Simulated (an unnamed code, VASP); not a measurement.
In3Sb: VASP beside the unnamed code

```
In Sb
1.0
     4.89694   -0.07518   -0.03451
    -0.07518    4.80592    0.04560
    -0.03451    0.04560    4.79340
In Sb
3 1
Direct
  0.47890 0.52178 0.02530
  0.51996 0.98470 0.48108
  0.99701 0.50107 0.49537
  0.00468 0.99809 0.97991
```

Change from the starting cell: ecut displaced: 600 eV.

Alike in both runs: task single point; functional r2SCAN; k mesh 6 × 6 × 6; occupations gaussian, width 0.1 eV; no spin polarisation.

```csv
,VASP,unnamed code
version,VASP 6.6.1,unnamed code
potentials or method,"VASP PAW PBE potentials, release 64 (In_d, Sb), cutoff 520 eV","scalar-relativistic, plane waves, PAW"
valence electrons in the cell,44,54
```

The unnamed code gave:

| Quantity | Value |
| --- | --- |
| gap on the k mesh at the Fermi level (eV) | none |
| pressure (GPa) | -0.6 |
| traceless stress, the component that is largest in VASP (GPa) | 0.19 |
| rms of the force components (eV/Å) | 0.129 |

Q: Which values does VASP return?

A: gap on the k mesh at the Fermi level (eV): none; pressure (GPa): -0.8; traceless stress, the component that is largest in VASP (GPa): 0.19; rms of the force components (eV/Å): 0.131.

VASP's potentials were made for PBE, not for r2SCAN. Atom by atom the forces differ by 0.002 eV/Å (rms over components). A gap of «none» marks a metal or a gap that the smearing closes. VASP's potentials hold 44 valence electrons a cell and the unnamed code's 54, so a difference there can come from the potentials and not from the codes.

Spin-orbit coupling is off throughout.

Cost of the runs:

|  | VASP | unnamed code |
| --- | --- | --- |
| wall time | not given | 200 s |
| run on | 1 core | 1 thread |
| processor | Intel Xeon 6975P-C (Granite Rapids) | Intel Xeon at 2.5 GHz (Skylake/Cascade Lake) |
| launch command | `mpirun -np 1 vasp_std > vasp.out` | `dft run input.yaml --threads 1 --pin off --max-ram 2560MiB --backend cpu --events-out ev --progress --plain --runs-dir out` |

Each time is that of a single run on a host shared with other jobs, which can slow it. A run may also have computed things that aren't shown. The unnamed code was a development build. These times show the scale of the cost.
